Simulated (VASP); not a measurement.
Runs of VASP 6.6.1 on WC. The structure is that of space group P-6m2 (No. 187), or close to it. The cells are those of the table. 

```tsv
cell	gap on the mesh (eV)	pressure (GPa)
a = 2.912, b = 2.912, c = 2.836 Å, angles 90.0, 90.0, 120.0°, 2 atoms	none	1.9
a = 2.923, b = 2.923, c = 2.794 Å, angles 90.0, 90.0, 120.0°, 2 atoms	none	(b)
a = 2.956, b = 2.956, c = 2.821 Å, angles 90.0, 90.0, 120.0°, 2 atoms	none	(a)
a = 2.868, b = 2.868, c = 2.851 Å, angles 90.0, 90.0, 120.0°, 2 atoms	none	11.9
a = 2.956, b = 2.956, c = 2.811 Å, angles 90.0, 90.0, 120.0°, 2 atoms	none	-5.2
a = 2.999, b = 2.999, c = 2.785 Å, angles 90.0, 90.0, 120.0°, 2 atoms	none	-11.1
a = 2.825, b = 2.825, c = 2.887 Å, angles 90.0, 90.0, 120.0°, 2 atoms	none	(c)
a = 2.868, b = 2.868, c = 2.862 Å, angles 90.0, 90.0, 120.0°, 2 atoms	none	10.2
```

Alike in all rows: task single point; level r2SCAN; potentials or basis VASP PAW PBE potentials, release 64 (W_sv, C); no spin polarisation; k mesh 24 × 24 × 18; cutoff (eV) 520; smearing gaussian 0.1 eV.

Task: Fill in the values left out.

Result: (a) -6.8; (b) 6.0; (c) 19.8.

Caveats: the PAW data sets were made with another functional, which shifts forces and pressure a little; spin-orbit coupling is left out, which moves the levels of the heavy elements; the stress differs along the axes, from 1 to 16 GPa (at least some runs); the stress differs along the axes, from -11 to 2 GPa (at least some runs); the stress differs along the axes, from 2 to 17 GPa (at least some runs); the stress differs along the axes, from -11 to 6 GPa (at least some runs); the stress differs along the axes, from -21 to 10 GPa (at least some runs).

A k mesh can miss the band edges, and the runs leave out spin-orbit coupling on W.

A gap of «none» marks levels without a gap at the run's occupations.

Timing: 8 timed runs behind this (r2SCAN single point; inputs of 2 atoms) took 5.1 to 13 min of wall time each (median 9 min), on one MPI rank of various AMD EPYC and Intel Xeon processors. Launch command: `mpirun -np 1 vasp_std > vasp.out`. The hosts were shared with other jobs.
